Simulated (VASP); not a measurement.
Here is a VASP 6.6.1 calculation.

Contents of POSCAR:

```
HfO2
1.0
    0.0000000000      2.3656875000      2.5575000000
    2.7493125000      0.0000000000      2.5575000000
    2.7493125000      2.3656875000      0.0000000000
Hf O
1 2
Direct
    0.0000000000      0.0000000000      0.0000000000
    0.2500000000      0.2500000000      0.2500000000
    0.7500000000      0.7500000000      0.7500000000
```

INCAR.step1

```
SYSTEM = HfO2
  PREC = Accurate
  ENCUT = 520
  ISMEAR = 0
  SIGMA = 0.05
  LREAL = .False.
  LASPH = .True.
  NELM = 100
  NBANDS = 18
  GGA = PE
  ALGO = Normal
  EDIFF = 1E-4
  LWAVE = .True.
  LCHARG = .False.
```

INCAR.step2

```
SYSTEM = HfO2
  PREC = Accurate
  ENCUT = 520
  EDIFF = 1E-6
  ISMEAR = 0
  SIGMA = 0.05
  LREAL = .False.
  LASPH = .True.
  NELM = 100
  ALGO = Normal
  ISIF = 2
  LWAVE = .False.
  LCHARG = .False.
  METAGGA = R2SCAN
  LMIXTAU = .True.
  NBANDS = 18
  ISTART = 1
```

KPOINTS

```
regular mesh
0
Gamma
  8 8 8
  0 0 0
```

Potentials or basis: VASP PAW PBE potentials, release 64 (Hf_pv, O).

Command:

```console
$ cat potpaw_PBE.64/Hf_pv/POTCAR potpaw_PBE.64/O/POTCAR > POTCAR
$ cp INCAR.step1 INCAR
$ mpirun -np 1 vasp_std > vasp.out
$ cp INCAR.step2 INCAR
$ mpirun -np 1 vasp_std > vasp.out
```

(1) What does it give for the band gap on the k mesh?

(2) Estimate the pressure.

Results:

(1) 2.22 eV (least direct gap 2.68 eV).

(2) -9.9 GPa.

Caveat: the cell differs from its parent crystal (strain +0.0750 x Voigt [1, -1, 0, 0, 0, 0]); the stress differs along the axes, from -47 to 27 GPa; the PAW data sets were made with another functional, which shifts forces and pressure a little; spin-orbit coupling is left out, which moves the levels of the heavy elements.

Cost: the r2SCAN single point behind this (3 atoms in its input) took 2.6 min of wall time on one MPI rank of AMD EPYC 9R45 (Zen 5). The host was shared with other jobs, which can slow a run.
